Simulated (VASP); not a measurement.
Input of a VASP 6.6.1 run:

The input INCAR:

```
SYSTEM = ZnS
  ALGO = Normal
  EDIFF = 1E-6
  ENCUT = 500
  GGA = PE
  GGA_COMPAT = .False.
  ISIF = 2
  ISMEAR = 0
  LASPH = .True.
  LCHARG = .False.
  LREAL = .False.
  LWAVE = .False.
  NBANDS = 16
  NELM = 120
  PREC = Accurate
  SIGMA = 0.02
```

KPOINTS

```
k-points
0
Gamma
  8 8 8
  0 0 0
```

POSCAR

```
ZnS
1.0
    0.0000000000      2.7216778190      2.7216778190
    2.7216778190      0.0000000000      2.7216778190
    2.7216778190      2.7216778190      0.0000000000
Zn S
1 1
Direct
    0.0000000000      0.0000000000      0.0000000000
    0.2500000000      0.2500000000      0.2500000000
```

Potentials or basis: VASP PAW PBE potentials, release 64 (Zn, S).

Command:

```sh
$ cat potpaw_PBE.64/Zn/POTCAR potpaw_PBE.64/S/POTCAR > POTCAR
$ mpirun -np 1 vasp_std > vasp.out
```

(1) What does it give for the pressure?

(2) Predict the band gap on the k mesh.

Results:

(1) 0.1 GPa.

(2) 2.02 eV.

Cost: the PBE single point behind this (2 atoms in its input) took 18 s of wall time on one MPI rank of Intel Xeon 8481C. The host was shared, so the time is rough.
